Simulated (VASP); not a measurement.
# VMoN2 (P4/mmm) in VASP: a series of runs, part 2 of 2

VASP 6.6.1. The steps go on from the part before.

## (3) Single point, PBE, collinear spin, ferromagnetic start

This run uses another cell than the first one, of 9.00 Å³/atom.

Contents of INCAR:

```
ALGO = Normal
EDIFF = 1E-6
ENCUT = 600
GGA = PE
GGA_COMPAT = False
ISIF = 2
ISMEAR = 0
ISPIN = 2
LASPH = True
LCHARG = True
LELF = True
LMAXMIX = 4
LORBIT = 11
LREAL = False
LVHAR = True
LWAVE = False
MAGMOM = 2 1 0 0
NBANDS = 30
NELM = 200
PREC = Accurate
SIGMA = 0.15
```

Contents of KPOINTS:

```
k-points
0
Gamma
  5 5 3
```

Contents of POSCAR:

```
VMoN2
1.0
    2.6197597603      0.0000000000      0.0000000000
    0.0000000000      2.6197597603      0.0000000000
    0.0000000000      0.0000000000      5.2448367343
V Mo N
1 1 2
Direct
    0.0000000000      0.0000000000      0.5000000000
    0.0000000000      0.0000000000      0.0000000000
    0.5000000000      0.5000000000      0.2490782664
    0.5000000000      0.5000000000      0.7509217336
```

Potentials or basis: VASP PAW PBE potentials, release 64 (V_sv, Mo_sv, N).

Command:

```console
> cat potpaw_PBE.64/V_sv/POTCAR potpaw_PBE.64/Mo_sv/POTCAR potpaw_PBE.64/N/POTCAR > POTCAR
> mpirun -np 1 vasp_std > vasp.out
```

OUTCAR:

```text
EDIFF = 1E-6
   ENCUT = 600
   GGA = PE
   ISIF = 2
   ISMEAR = 0
   ISPIN = 2
   LASPH = True
   LORBIT = 11
   LREAL = False
   NELM = 200
   PREC = Accurate

 ion  position               nearest neighbor table
   1  0.000  0.000  0.500-   3 2.27   4 2.27   3 2.27   4 2.27   3 2.27   4 2.27   3 2.27   4 2.27
                             2 2.62   2 2.62
   2  0.000  0.000  0.000-   3 2.27   4 2.27   3 2.27   4 2.27   3 2.27   4 2.27   3 2.27   4 2.27
                             1 2.62   1 2.62
[... 1013 lines left out ...]
  volume of cell :       36.00
      direct lattice vectors                 reciprocal lattice vectors
     2.619759760  0.000000000  0.000000000     0.381714390  0.000000000  0.000000000
     0.000000000  2.619759760  0.000000000     0.000000000  0.381714390  0.000000000
     0.000000000  0.000000000  5.244836734     0.000000000  0.000000000  0.190663704

 POSITION                                       TOTAL-FORCE (eV/Angst)
 -----------------------------------------------------------------------------------
      0.00000      0.00000      2.62242         0.000000      0.000000      0.000000
      0.00000      0.00000      0.00000         0.000000      0.000000      0.000000
      1.30988      1.30988      1.30637        -0.000000      0.000000      0.000101
      1.30988      1.30988      3.93846         0.000000     -0.000000     -0.000101
 -----------------------------------------------------------------------------------
    total drift:                                0.000000      0.000000      0.000000

  FREE ENERGIE OF THE ION-ELECTRON SYSTEM (eV)
  ---------------------------------------------------
  free  energy   TOTEN  =       -37.1392412558 eV

  energy  without entropy=      -37.1065008172  energy(sigma->0) =      -37.12287104

 total charge

# of ion       s       p       d       tot
------------------------------------------
    1        2.226   6.203   3.166  11.595
    2        2.309   6.226   4.070  12.606
    3        1.243   2.424   0.000   3.666
    4        1.243   2.424   0.000   3.666
--------------------------------------------------
tot          7.021  17.276   7.237  31.534

 magnetization (x)

# of ion       s       p       d       tot
------------------------------------------
    1        0.000   0.000   0.003   0.003
    2        0.000   0.000   0.002   0.002
    3       -0.000  -0.000   0.000  -0.000
    4       -0.000  -0.000   0.000  -0.000
--------------------------------------------------
tot          0.000  -0.001   0.004   0.004
```

OSZICAR:

```text
N       E                     dE             d eps       ncg     rms          rms(c)
DAV:   1     0.425254994554E+03    0.42525E+03   -0.22419E+04  1440   0.153E+03
DAV:   2    -0.225861953170E+02   -0.44784E+03   -0.42703E+03  1562   0.467E+02
DAV:   3    -0.433545332570E+02   -0.20768E+02   -0.20314E+02  1674   0.109E+02
DAV:   4    -0.435729123879E+02   -0.21838E+00   -0.21806E+00  1530   0.114E+01
DAV:   5    -0.435743788965E+02   -0.14665E-02   -0.14665E-02  1668   0.990E-01    0.387E+01
DAV:   6    -0.396788814812E+02    0.38955E+01   -0.28718E+01  1752   0.461E+01    0.177E+01
DAV:   7    -0.402549317349E+02   -0.57605E+00   -0.57416E+01  1608   0.493E+01    0.198E+01
DAV:   8    -0.375127484174E+02    0.27422E+01   -0.14559E+01  1632   0.172E+01    0.939E+00
DAV:   9    -0.371353187997E+02    0.37743E+00   -0.71808E-01  1674   0.777E+00    0.166E+00
DAV:  10    -0.371384835000E+02   -0.31647E-02   -0.52607E-02  1536   0.174E+00    0.102E+00
DAV:  11    -0.371390919821E+02   -0.60848E-03   -0.44585E-03  1620   0.459E-01    0.558E-01
DAV:  12    -0.371393533653E+02   -0.26138E-03   -0.30439E-04  1566   0.126E-01    0.193E-01
DAV:  13    -0.371392236970E+02    0.12967E-03   -0.55798E-04  1806   0.155E-01    0.391E-02
DAV:  14    -0.371392381507E+02   -0.14454E-04   -0.52870E-05  1554   0.478E-02    0.175E-02
DAV:  15    -0.371392406030E+02   -0.24523E-05   -0.27377E-06  1202   0.111E-02    0.104E-02
DAV:  16    -0.371392412558E+02   -0.65273E-06   -0.23181E-06   954   0.103E-02
   1 F= -.37139241E+02 E0= -.37122871E+02  d E =-.327404E-01  mag=     0.0028
```

stdout:

```text
POSCAR found type information on POSCAR V MoN
 POSCAR found :  3 types and       4 ions
 scaLAPACK will be used
 LDA part: xc-table for (Slater+PW92), standard interpolation
 POSCAR, INCAR and KPOINTS ok, starting setup
 FFT: planning ... GRIDC
 FFT: planning ... GRID_SOFT
 FFT: planning ... GRID
 WAVECAR not read
 entering main loop
```

Run time: 53 s. Hardware: 1 thread of Intel Xeon 8481C, shared host; peak memory 0.19 GiB.

What came out:

- Free energy: -37.1392 eV
- Pressure: 0.5 GPa
- Net moment: 0.00 μB per cell
- Valence electrons inside the program's atomic spheres: V 11.60; Mo 12.61; N 3.67

Levels at points of the mesh, in eV from the Fermi level:
Spin up:
```csv
k point,band 16,band 17,band 18,band 19,band 20,band 21,band 22,band 23
"(0.00, 0.00, 0.00)",-2.66,-2.11,-2.08,-2.08,1.48,1.48,1.49,2.11
```
Spin down:
| k point | band 15 | band 16 | band 17 | band 18 | band 19 | band 20 | band 21 | band 22 | band 23 | band 24 |
| --- | --- | --- | --- | --- | --- | --- | --- | --- | --- | --- |
| (0.00, 0.00, 0.00) | -4.32 | -2.66 | -2.11 | -2.08 | -2.08 | 1.48 | 1.48 | 1.49 | 2.11 | 2.27 |

Caveat: the k points lie up to 0.48 Å⁻¹ apart; the moments typed at the start vanished in this run.

## (4) Single point, PBE, collinear spin, ferromagnetic start

This run uses another cell than the first one, of 10.75 Å³/atom.

Contents of INCAR:

```
SYSTEM = VMoN2
PREC = Accurate
ENCUT = 600
EDIFF = 1E-6
ISMEAR = 0
SIGMA = 0.15
LREAL = .FALSE.
LASPH = .TRUE.
NELM = 200
ALGO = Normal
ISIF = 2
LWAVE = .FALSE.
LCHARG = .FALSE.
ISPIN = 2
MAGMOM = 2 1 0 0
LORBIT = 11
LMAXMIX = 4
GGA = PE
NBANDS = 30
GGA_COMPAT = .FALSE.
```

Contents of KPOINTS:

```
Automatic mesh
0
G
  5 5 2
  0 0 0
```

Contents of POSCAR:

```
VMoN2
1.0
    2.6478711710      0.0000000000      0.0000000000
    0.0000000000      2.6478711710      0.0000000000
    0.0000000000      0.0000000000      6.1308163732
V Mo N
1 1 2
Direct
    0.0000000000      0.0000000000      0.5000000000
    0.5000000000      0.5000000000      0.0000000000
    0.5000000000      0.5000000000      0.3226962841
    0.5000000000      0.5000000000      0.6773037159
```

Potentials or basis: VASP PAW PBE potentials, release 64 (V_sv, Mo_sv, N).

Command:

```console
> cat potpaw_PBE.64/V_sv/POTCAR potpaw_PBE.64/Mo_sv/POTCAR potpaw_PBE.64/N/POTCAR > POTCAR
> mpirun -np 1 vasp_std > vasp.out
```

OUTCAR:

```text
SYSTEM = VMoN2
   PREC = Accurate
   ENCUT = 600
   EDIFF = 1E-6
   ISMEAR = 0
   LREAL = .FALSE.
   LASPH = .TRUE.
   NELM = 200
   ISIF = 2
   ISPIN = 2
   LORBIT = 11
   GGA = PE

 ion  position               nearest neighbor table
   1  0.000  0.000  0.500-   3 2.16   4 2.16   3 2.16   4 2.16   3 2.16   4 2.16   3 2.16   4 2.16

   2  0.500  0.500  0.000-   3 1.98   4 1.98
   3  0.500  0.500  0.323-   2 1.98   1 2.16   1 2.16   1 2.16   1 2.16
   4  0.500  0.500  0.677-   2 1.98   1 2.16   1 2.16   1 2.16   1 2.16

  LATTYP: Found a simple tetragonal cell.
 ALAT       =     2.6478711710
 C/A-ratio  =     2.3153756272

  Lattice vectors:

 A1 = (   2.6478711710,   0.0000000000,   0.0000000000)
 A2 = (   0.0000000000,   2.6478711710,   0.0000000000)
 A3 = (   0.0000000000,   0.0000000000,   6.1308163732)

Analysis of symmetry for initial positions (statically):
=====================================================================
 Subroutine PRICEL returns:
 Original cell was already a primitive cell.

 Routine SETGRP: Setting up the symmetry group for a
 simple tetragonal supercell.

 Subroutine GETGRP returns: Found 16 space group operations
 (whereof 16 operations were pure point group operations)
 out of a pool of 16 trial point group operations.

The static configuration has the point symmetry D_4h.

Analysis of symmetry for dynamics (positions and initial velocities):
=====================================================================
 Subroutine PRICEL returns:
 Original cell was already a primitive cell.

 Routine SETGRP: Setting up the symmetry group for a
 simple tetragonal supercell.

 Subroutine GETGRP returns: Found 16 space group operations
 (whereof 16 operations were pure point group operations)
 out of a pool of 16 trial point group operations.

The dynamic configuration has the point symmetry D_4h.

Analysis of structural, dynamic, and magnetic symmetry:
=====================================================================
[... 150 lines left out ...]
 E-fermi :   9.4497     XC(G=0): -12.8380

 val. band max:        9.4319059741   @ k =   0.4000   0.2000   0.0000
 cond. band min:       9.5161282044   @ k =   0.4000   0.2000   0.0000
 fundamental gap:      0.0842222303
 Fermi energy:         9.4496703043

 spin component 1

 k-point     1 :       0.0000    0.0000    0.0000
  band No.  band energies     occupation
      1     -55.4269      1.00000
      2     -51.3703      1.00000
      3     -29.3653      1.00000
      4     -28.9121      1.00000
      5     -28.9121      1.00000
      6     -25.7489      1.00000
[... 385 lines left out ...]
     29      20.8258      0.00000
     30      21.3996      0.00000
 Fermi energy:         9.4496703043

 spin component 2

 k-point     1 :       0.0000    0.0000    0.0000
  band No.  band energies     occupation
      1     -55.4110      1.00000
      2     -51.3677      1.00000
      3     -29.3457      1.00000
      4     -28.8983      1.00000
      5     -28.8983      1.00000
      6     -25.7459      1.00000
[... 385 lines left out ...]
     29      20.8331      0.00000
     30      21.4014      0.00000

------------------------ aborting loop because EDIFF is reached ----------------------------------------

  FORCE on cell =-STRESS in cart. coord.  units (eV):
  Direction    XX          YY          ZZ          XY          YZ          ZX
  --------------------------------------------------------------------------------------
  -------------------------------------------------------------------------------------
  Total        0.1369885      0.1369885      0.0981567      0.0000000     -0.0000000      0.0000000
  in kB        5.1060228      5.1060228      3.6586306      0.0000000     -0.0000000      0.0000000
  external PRESSURE =       4.6235587 kB  Pullay stress =       0.0000000 kB

 VOLUME and BASIS-vectors are now :
 -----------------------------------------------------------------------------
  energy-cutoff  :      600.00
  volume of cell :       42.98
      direct lattice vectors                 reciprocal lattice vectors
     2.647871171  0.000000000  0.000000000     0.377661878  0.000000000  0.000000000
     0.000000000  2.647871171  0.000000000     0.000000000  0.377661878  0.000000000
     0.000000000  0.000000000  6.130816373     0.000000000  0.000000000  0.163110415

 POSITION                                       TOTAL-FORCE (eV/Angst)
 -----------------------------------------------------------------------------------
      0.00000      0.00000      3.06541         0.000000      0.000000     -0.000000
      1.32394      1.32394      0.00000         0.000000      0.000000     -0.000000
      1.32394      1.32394      1.97839        -0.000000      0.000000     -0.010444
      1.32394      1.32394      4.15242         0.000000     -0.000000      0.010444
 -----------------------------------------------------------------------------------
    total drift:                                0.000000     -0.000000     -0.000000

  FREE ENERGIE OF THE ION-ELECTRON SYSTEM (eV)
  ---------------------------------------------------
  free  energy   TOTEN  =       -36.1274161785 eV

  energy  without entropy=      -36.0741246566  energy(sigma->0) =      -36.10077042

 total charge

# of ion       s       p       d       tot
------------------------------------------
    1        2.232   6.247   3.016  11.495
    2        2.417   6.195   3.973  12.586
    3        1.288   2.386   0.000   3.674
    4        1.288   2.386   0.000   3.674
--------------------------------------------------
tot          7.224  17.215   6.989  31.428

 magnetization (x)

# of ion       s       p       d       tot
------------------------------------------
    1        0.000   0.000   0.015   0.015
    2        0.000  -0.000   0.004   0.004
    3       -0.000  -0.001   0.000  -0.001
    4       -0.000  -0.001   0.000  -0.001
--------------------------------------------------
tot          0.000  -0.001   0.019   0.018
```

It took 32 s on 1 thread of Intel Xeon 8481C, shared host; peak memory 0.21 GiB.

What came out:

- Free energy: -36.1274 eV
- Pressure: 0.5 GPa
- Largest force: 0.010 eV/Å
- Net moment: 0.02 μB per cell
- Valence electrons inside the program's atomic spheres: V 11.49; Mo 12.59; N 3.67

Forces in eV/Å, atoms in the order of the input:
```
V    0.000  0.000  0.000
Mo   0.000  0.000  0.000
N    0.000  0.000 -0.010
N    0.000  0.000  0.010
```

Stress tensor (GPa, compression positive):
```
0.51 0.00 0.00
0.00 0.51 0.00
0.00 0.00 0.37
```

Caveat: the k points lie up to 0.51 Å⁻¹ apart; the moments typed at the start vanished in this run. With open d or f shells a metallic result of PBE can be an artefact of self-interaction; +U or a hybrid may open a gap.

## (5) The runs side by side

```tsv
cell	k mesh	gap on the mesh (eV)	pressure (GPa)	moment (μB)
a = 2.998, b = 2.998, c = 4.228 Å, 4 atoms, atomic positions A	4 × 4 × 3	none	0.3	0.01
a = 2.620, b = 2.620, c = 5.245 Å, 4 atoms, atomic positions B	5 × 5 × 3	none	0.5	0.00
a = 2.648, b = 2.648, c = 6.131 Å, 4 atoms, atomic positions C	5 × 5 × 2	none	0.5	0.02
```

Alike in all rows: task single point; level PBE; potentials or basis VASP PAW PBE potentials, release 64 (V_sv, Mo_sv, N); spin collinear, ferromagnetic start; cutoff (eV) 600; smearing gaussian 0.15 eV.

Caveats: all runs use coarse meshes; the moments typed at the start vanished in this run.

Total energies depend on the potentials used, so only differences within one code and one set of settings carry meaning.

The gap in the log of VASP goes by the Fermi energy; the results here count the filled bands.